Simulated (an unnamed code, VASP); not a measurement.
# One calculation of PtS2, two programs

The input INCAR:

```
PREC = Accurate
ENCUT = 600
EDIFF = 1E-6
ISMEAR = 0
SIGMA = 0.1
LREAL = False
LASPH = True
NELM = 60
ALGO = Normal
ISIF = 3
LWAVE = False
LCHARG = False
GGA = PE
IBRION = 2
NSW = 100
EDIFFG = -0.01
```

File KPOINTS:

```
Automatic mesh
0
Gamma
  10 10 4
```

Contents of POSCAR:

```
PtS2
1.0
    3.7441605461      0.0000000000      0.0000000000
    0.0000000000      3.7441605461      0.0000000000
    0.0000000000      0.0000000000      9.6807584466
Pt S
2 4
Direct
    0.5000000000      0.0000000000      0.0000000000
    0.0000000000      0.5000000000      0.5000000000
    0.5000000000      0.5000000000      0.8543408399
    0.5000000000      0.5000000000      0.6456591601
    0.5000000000      0.5000000000      0.1456591601
    0.5000000000      0.5000000000      0.3543408399
```

Input for the unnamed code:

```yaml
crystal:
  lattice:
    - [3.7441605461, 0.0, 0.0]
    - [0.0, 3.7441605461, 0.0]
    - [0.0, 0.0, 9.6807584466]
  atoms:
    - { symbol: Pt, position: [0.5, 0.0, 0.0] }
    - { symbol: Pt, position: [0.0, 0.5, 0.5] }
    - { symbol: S, position: [0.5, 0.5, 0.8543408399] }
    - { symbol: S, position: [0.5, 0.5, 0.6456591601] }
    - { symbol: S, position: [0.5, 0.5, 0.1456591601] }
    - { symbol: S, position: [0.5, 0.5, 0.3543408399] }
basis:
  ecutwfc: 420
kpoints:
  mp_grid: { grid: [10, 10, 4] }
hamiltonian:
  xc: pbe
scf:
  occupations: { method: gaussian, width: 0.1 }
output:
  forces: true
  stress: true
  eigenvalues: true
relax:
  adjacent_minimum: "off"
  f_tol: 0.01
  max_steps: 80
  cell: { stress_tol: 0.05 }
```

Alike in both runs: task relaxation of cell and atoms; functional PBE; k mesh 10 × 10 × 4; occupations gaussian, width 0.1 eV; no spin polarisation.

```csv
,VASP,unnamed code
version,VASP 6.6.1,unnamed code
potentials or method,"VASP PAW PBE potentials, release 64 (Pt, S)","scalar-relativistic, plane waves, PAW"
plane-wave cutoff (eV),600,420
valence electrons in the cell,44,60
```

```csv
,VASP,unnamed code,unnamed code less VASP
"gap on the k mesh at the Fermi level, each at its own relaxed structure (eV)",none,none,-
relaxed volume (Å³/atom),22.54,22.58,+0.045
relaxed length of the cell vector where the two differ most in proportion (Å),9.685,9.701,+0.0154
```

A gap of «none» marks a metal or a gap that the smearing closes. VASP's potentials hold 44 valence electrons a cell and the unnamed code's 60, so a difference there can come from the potentials and not from the codes.

Spin-orbit coupling is off throughout.

Cost of the runs:

|  | unnamed code | VASP |
| --- | --- | --- |
| wall time | 49 s | not given |
| run on | 1 thread | 1 core |
| processor | Arm Neoverse V2 | Intel Xeon 6975P-C (Granite Rapids) |
| launch command | `dft run input.yaml --threads 1 --pin off --max-ram 2560MiB --backend cpu --events-out ev --progress --plain --runs-dir out` | `mpirun -np 1 vasp_std > vasp.out` |

Each run was timed once on a host shared with other jobs, which can slow it. The unnamed code's time covers its whole relaxation, of 3 steps. The unnamed code was a development build.
